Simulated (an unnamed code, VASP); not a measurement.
## GaO4: VASP beside the unnamed code

```
Ga O
1.0
    -2.35844    2.35844    2.35844
     2.35844   -2.35844    2.35844
     2.35844    2.35844   -2.35844
Ga O
1 4
Direct
  0.00000 0.00000 0.00000
  0.00000 0.00000 0.50000
  0.50000 0.00000 0.00000
  0.50000 0.50000 0.50000
  0.00000 0.50000 0.00000
```

Change from the starting cell: species swapped into the NiHg4 type (Im-3m, No. 229).

Alike in both runs: task single point; functional PBE; k mesh 6 × 6 × 6; occupations gaussian, width 0.1 eV; collinear spin.

|  | VASP | unnamed code |
| --- | --- | --- |
| version | VASP 6.6.1 | unnamed code |
| potentials or method | VASP PAW PBE potentials, release 64 (Ga_d, O) | scalar-relativistic, plane waves, PAW |
| plane-wave cutoff (eV) | 520 | 420 |
| valence electrons in the cell | 37 | 37 |

The unnamed code gave:

```
gap on the k mesh at the Fermi level (eV)                     : none
pressure (GPa)                                                : 5.2
net moment per atom (μB)                                      : 0.92
size of the moment on the site where the two differ most (μB) : 1.08
```

Which values does VASP return?

gap on the k mesh at the Fermi level (eV): none; pressure (GPa): 5.7; net moment per atom (μB): 0.92; size of the moment on the site where the two differ most (μB): 1.01.

Site moments also hang on the region over which each program counts them. A gap of «none» marks a metal or a gap that the smearing closes. The functional is the same, so the differences come from potentials, cutoffs and numerics.

Time and hardware:

|  | VASP | unnamed code |
| --- | --- | --- |
| wall time | not given | 4.1 s |
| run on | 1 core | 1 thread |
| processor | Intel Xeon 6975P-C (Granite Rapids) | Arm Neoverse V2 |
| launch command | `mpirun -np 1 vasp_std > vasp.out` | `dft run input.yaml --threads 1 --pin off --max-ram 2560MiB --backend cpu --events-out ev --progress --plain --runs-dir out` |

Each time is that of a single run on a host shared with other jobs, which can slow it. A time includes anything else that the run computed. The unnamed code was a development build. These times show the scale of the cost.
